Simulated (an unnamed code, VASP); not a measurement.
**CsH in VASP and in the unnamed code**

Contents of POSCAR:

```
CsH
1.0
    5.3394202416      0.0000000000      0.0000000000
   -2.6697101208      4.6240735707      0.0000000000
    0.0000000000      0.0000000000      6.3516047430
Cs H
2 2
Direct
    0.3333333333      0.6666666667     -0.0624994628
    0.6666666667      0.3333333333      0.4375005372
    0.3333333333      0.6666666667      0.4374994628
    0.6666666667      0.3333333333      0.9374994628
```

File INCAR.step1:

```
  PREC = Accurate
  ENCUT = 520
  ISMEAR = 0
  SIGMA = 0.01
  LREAL = F
  LASPH = T
  NELM = 100
  NBANDS = 18
  GGA = PE
  ALGO = Normal
  EDIFF = 1E-4
  LWAVE = T
  LCHARG = F
```

Contents of INCAR.step2:

```
  PREC = Accurate
  ENCUT = 520
  EDIFF = 1E-6
  ISMEAR = 0
  SIGMA = 0.01
  LREAL = F
  LASPH = T
  NELM = 100
  ALGO = Normal
  ISIF = 2
  LWAVE = F
  LCHARG = F
  METAGGA = R2SCAN
  LMIXTAU = T
  NBANDS = 18
  ISTART = 1
```

File KPOINTS:

```
regular mesh
0
Gamma
  6 6 4
```

Input for the unnamed code:

```yaml
crystal:
  lattice:
    - [5.3394202416, 0.0, 0.0]
    - [-2.6697101208, 4.6240735707, 0.0]
    - [0.0, 0.0, 6.351604743]
  atoms:
    - { symbol: Cs, position: [0.3333333333, 0.6666666667, -0.0624994628] }
    - { symbol: Cs, position: [0.6666666667, 0.3333333333, 0.4375005372] }
    - { symbol: H, position: [0.3333333333, 0.6666666667, 0.4374994628] }
    - { symbol: H, position: [0.6666666667, 0.3333333333, 0.9374994628] }
kpoints:
  mp_grid: { grid: [6, 6, 4] }
  band_path:
    path:
      - [0.0, 0.0, 0.0]
      - [0.5, 0.0, 0.0]
      - [0.3333333333, 0.3333333333, 0.0]
      - [0.0, 0.0, 0.5]
      - [0.5, 0.0, 0.5]
      - [0.3333333333, 0.3333333333, 0.5]
      - [0.0, 0.3333333333, 0.25]
      - [0.5, 0.0, 0.45]
    npoints: 1
hamiltonian:
  xc: r2scan
scf:
  occupations: { method: fixed }
  n_extra_bands: 5
output:
  forces: true
  stress: true
  eigenvalues: true
```

Alike in both runs: task single point; functional r2SCAN; k mesh 6 × 6 × 4; no spin polarisation.

```csv
,VASP,unnamed code
version,VASP 6.6.1,unnamed code
potentials or method,"VASP PAW PBE potentials, release 64 (Cs_sv, H)","plane waves, PAW"
plane-wave cutoff (eV),520,500
occupations,"gaussian, width 0.01 eV",fixed
valence electrons in the cell,20,20
```

|  | VASP | unnamed code | unnamed code less VASP |
| --- | --- | --- | --- |
| gap on the k mesh at the Fermi level (eV) | 3.20 | 3.20 | +0.005 |
| pressure (GPa) | 0.0 | 0.0 | -0.01 |

VASP's potentials were made for PBE, not for r2SCAN. The unnamed code's warnings: structure snapped to symmetry.

Neither program's run includes spin-orbit coupling.
